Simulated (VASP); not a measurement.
## Tl2Te: single point with LDA

The system is Tl2Te.

```xyz
3
Lattice="0.0000 3.7661 3.7661 3.7661 0.0000 3.7661 3.7661 3.7661 0.0000" Properties=species:S:1:pos:R:3 pbc="T T T"
Te    0.0000    0.0000    0.0000
Tl    1.8831    1.8831    1.8831
Tl    5.6492    5.6492    5.6492
```

```json
{
  "Program": "VASP 6.6.1",
  "Task": "single point",
  "Functional": "LDA",
  "Potentials or basis": "VASP PAW LDA potentials, release 64 (Te, Tl_d)",
  "Cutoff": "500 eV",
  "k mesh": "4 × 4 × 4",
  "Occupations": "gaussian, width 0.05 eV",
  "Spin": "no spin polarisation",
  "Dipole correction": "no",
  "Further INCAR settings": "ALGO = Normal; EDIFF = 1e-06; NBANDS = 23"
}
```

| Property | Result |
| --- | --- |
| Pressure | 0.7 GPa |
| Band gap on the k mesh | 0.67 eV (least direct gap 1.43 eV) |

Levels at points of the mesh, in eV from the valence-band top:
| k point | band 12 | band 13 | band 14 | band 15 | band 16 | band 17 | band 18 | band 19 | band 20 | band 21 |
| --- | --- | --- | --- | --- | --- | --- | --- | --- | --- | --- |
| (0.00, 0.00, 0.00) | -5.24 | -3.58 | -1.64 | -1.64 | -1.64 | 0.67 | 0.67 | 0.67 | 4.72 | 4.72 |
| (0.50, 0.00, 0.00) | -6.78 | -5.09 | -2.25 | -2.25 | 0.00 | 1.48 | 1.48 | 3.37 | 3.96 | 4.83 |
| (0.50, 0.50, 0.00) | -6.92 | -4.95 | -3.18 | -3.18 | -0.26 | 1.16 | 4.14 | 4.14 | 5.03 | 5.03 |

Wall time 46 s on 1 thread of Intel Xeon 8481C, with other jobs on the host, peak memory 0.19 GiB.

Caveat: spin-orbit coupling is left out, which moves the levels of the heavy elements. A k mesh can miss the band edges.
